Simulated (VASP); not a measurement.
A run of VASP 6.6.1:

INCAR

```
SYSTEM = HPt16
ALGO = Normal
DIPOL = 0.5 0.5 0.473
EDIFF = 1E-6
ENCUT = 520
GGA = PE
IDIPOL = 3
ISIF = 2
ISMEAR = 0
LASPH = .TRUE.
LCHARG = .TRUE.
LDIPOL = .TRUE.
LELF = .TRUE.
LREAL = Auto
LVACPOTAV = .TRUE.
LVHAR = .TRUE.
LWAVE = .FALSE.
NBANDS = 94
NELM = 100
PREC = Accurate
SIGMA = 0.1
```

File KPOINTS:

```
k-points
0
G
  6 6 1
  0 0 0
```

POSCAR

```
HPt16
1.0
    5.6145890043      0.0000000000      0.0000000000
   -2.8072945021      4.8623767095      0.0000000000
    0.0000000000      0.0000000000     25.8764390880
Pt H
16 1
Direct
    0.3333333333      0.1666666667      0.3284841462
    0.3333333333      0.6666666667      0.3284841462
    0.8333333333      0.1666666667      0.3284841462
    0.8333333333      0.6666666667      0.3284841462
    0.6666666667      0.3333333333      0.4170645863
    0.6666666667      0.8333333333      0.4170645863
    0.1666666667      0.3333333333      0.4170645863
    0.1666666667      0.8333333333      0.4170645863
    0.0020802824      0.5010401412      0.5051886232
    0.0000000000      0.0000000000      0.5044253703
    0.4989598588      0.5010401412      0.5051886232
    0.4989598588     -0.0020802824      0.5051886232
    0.3333333333      0.6666666667      0.5978139307
    0.3340417266      0.1670208633      0.5932214194
    0.8329791367      0.6659582734      0.5932214194
    0.8329791367      0.1670208633      0.5932214194
    0.3333333333      0.6666666667      0.6577737421
```

Potentials or basis: VASP PAW PBE potentials, release 64 (Pt, H).

Run with:

```bash
$ cat potpaw_PBE.64/Pt/POTCAR potpaw_PBE.64/H/POTCAR > POTCAR
$ mpirun -np 1 vasp_std > vasp.out
```

Hardware: 1 thread of AMD EPYC 9R45 96-Core Processor (Zen 5), on a shared host.

Q: Estimate the wall time of this run.

A: It took 15 min on 1 thread of AMD EPYC 9R45 96-Core Processor (Zen 5) (shared host), peak memory 0.8 GiB. Counts: scf iterations 32, k points 7.
